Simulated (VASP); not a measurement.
# AlFe4: relaxation of cell and atoms with PBE

Crystal: AlFe4.

```xyz
5
Lattice="4.0514 0.0000 0.0000 0.0000 4.0514 0.0000 0.0000 0.0000 4.0514" Properties=species:S:1:pos:R:3 pbc="T T T"
Al    0.0000    0.0000    0.0000
Fe    2.0257    0.0000    0.0000
Fe    0.0000    2.0257    0.0000
Fe    0.0000    0.0000    2.0257
Fe    2.0257    2.0257    2.0257
```

The cell was generated, and may not be a known phase.

```
Program                : VASP 6.6.1
Task                   : relaxation of cell and atoms
Functional             : PBE
Potentials or basis    : VASP PAW PBE potentials, release 64 (Al, Fe)
Cutoff                 : 600 eV
k mesh                 : 4 × 4 × 4
Occupations            : gaussian, width 0.1 eV
Spin                   : collinear spin, ferromagnetic start
Starting moments       : [0.0, 4.0, 4.0, 4.0, 4.0] μB
Dipole correction      : no
Further INCAR settings : ALGO = Normal; EDIFF = 1e-07; IBRION = 2; EDIFFG = -0.04; NSW = 90; ISIF = 3
```

* Relaxed volume: 15.71 Å³/atom
* Relaxed cell: a = 4.283 Å, b = 4.283 Å, c = 4.283 Å, α = 90.00°, β = 90.00°, γ = 90.00°
* Space group after relaxing (to 0.1 Å): Pm-3m (No. 221)
* Energy gained by relaxing: 140.7 meV/atom
* Ionic steps: 4
* Pressure after relaxing: -0.1 GPa
* Net moment: 10.06 μB per cell
* Site moments: Al -0.10; Fe +2.39, +3.25 (each value once) μB
* Valence electrons inside the program's atomic spheres: Al 1.10; Fe 7.06, 6.51 (each value once)

Step by step:
```
step  energy change (eV)  largest force (eV/Å)  pressure (GPa)  volume (Å³)
   1              0.0000                0.0000           20.53        66.50
   2             -0.6069                0.0000           -4.39        84.28
   3             -0.7032                0.0000           -0.45        78.91
   4             -0.7037                0.0000           -0.05        78.57
```

Final structure:
```
Al Fe
1.0
     4.28310    0.00000    0.00000
     0.00000    4.28310    0.00000
     0.00000    0.00000    4.28310
Al Fe
1 4
Direct
  0.00000 0.00000 0.00000
  0.50000 0.00000 0.00000
  0.00000 0.50000 0.00000
  0.00000 0.00000 0.50000
  0.50000 0.50000 0.50000
```

Levels at points of the mesh, in eV from the Fermi level:
Spin up:
```tsv
k point	band 19	band 20	band 21	band 22	band 23	band 24	band 25	band 26
(0.00, 0.00, 0.00)	-1.22	-1.22	-1.22	-0.30	-0.30	-0.30	4.06	4.06
(0.50, 0.00, 0.00)	-1.84	-1.74	-1.52	-1.22	2.27	2.27	4.45	4.45
(0.50, 0.50, 0.00)	-1.78	-1.69	-0.91	-0.57	-0.57	-0.50	3.93	5.60
(0.50, 0.50, 0.50)	-1.36	-1.36	-1.36	-0.47	-0.47	-0.47	1.56	1.56
```
Spin down:
```csv
k point,band 8,band 9,band 10,band 11,band 12,band 13,band 14,band 15,band 16,band 17
"(0.00, 0.00, 0.00)",-0.38,-0.38,-0.38,-0.18,-0.18,-0.08,-0.08,-0.08,1.19,1.19
"(0.50, 0.00, 0.00)",-1.04,-1.04,-0.92,-0.54,-0.14,0.21,0.41,0.41,0.57,0.57
"(0.50, 0.50, 0.00)",-0.91,-0.91,-0.78,-0.47,-0.11,0.05,0.05,0.60,0.60,0.60
"(0.50, 0.50, 0.50)",-0.75,-0.48,-0.48,-0.48,0.00,0.00,0.00,0.21,0.21,0.96
```

Run time: 96 s on 1 thread of Intel(R) Xeon(R) Platinum 8488C (Sapphire Rapids), on a shared host, peak memory 0.22 GiB.

Caveat: the k points lie up to 0.37 Å⁻¹ apart in the final cell; the volume moved by over 15 % at a fixed basis, so the end points are rough.
